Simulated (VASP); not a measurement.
A run of VASP 6.6.1:

File INCAR:

```
ALGO = Normal
EDIFF = 1E-6
ENCUT = 500
GGA_COMPAT = F
ISIF = 2
ISMEAR = -1
LASPH = T
LCHARG = F
LREAL = F
LWAVE = F
NBANDS = 13
NELM = 120
PREC = Accurate
SIGMA = 0.1
```

File KPOINTS:

```
k-points
0
Gamma
  14 14 14
```

Contents of POSCAR:

```
Mo
1.0
   -1.5566545707      1.5566545707      1.5566545707
    1.5566545707     -1.5566545707      1.5566545707
    1.5566545707      1.5566545707     -1.5566545707
Mo
1
Direct
    0.0000000000      0.0000000000      0.0000000000
```

Potentials or basis: VASP PAW LDA potentials, release 64 (Mo_sv).

The run is started by

```console
$ cat potpaw_LDA.64/Mo_sv/POTCAR > POTCAR
$ mpirun -np 1 vasp_std > vasp.out
```

Hardware: 1 thread of Intel Xeon 8481C, on a shared host.

**Question.** How long does it take, and how much memory?

**Answer.** Wall time 12 s on 1 thread of Intel Xeon 8481C, with other jobs on the host, peak memory 0.13 GiB. Counts: scf iterations 11, k points 104.
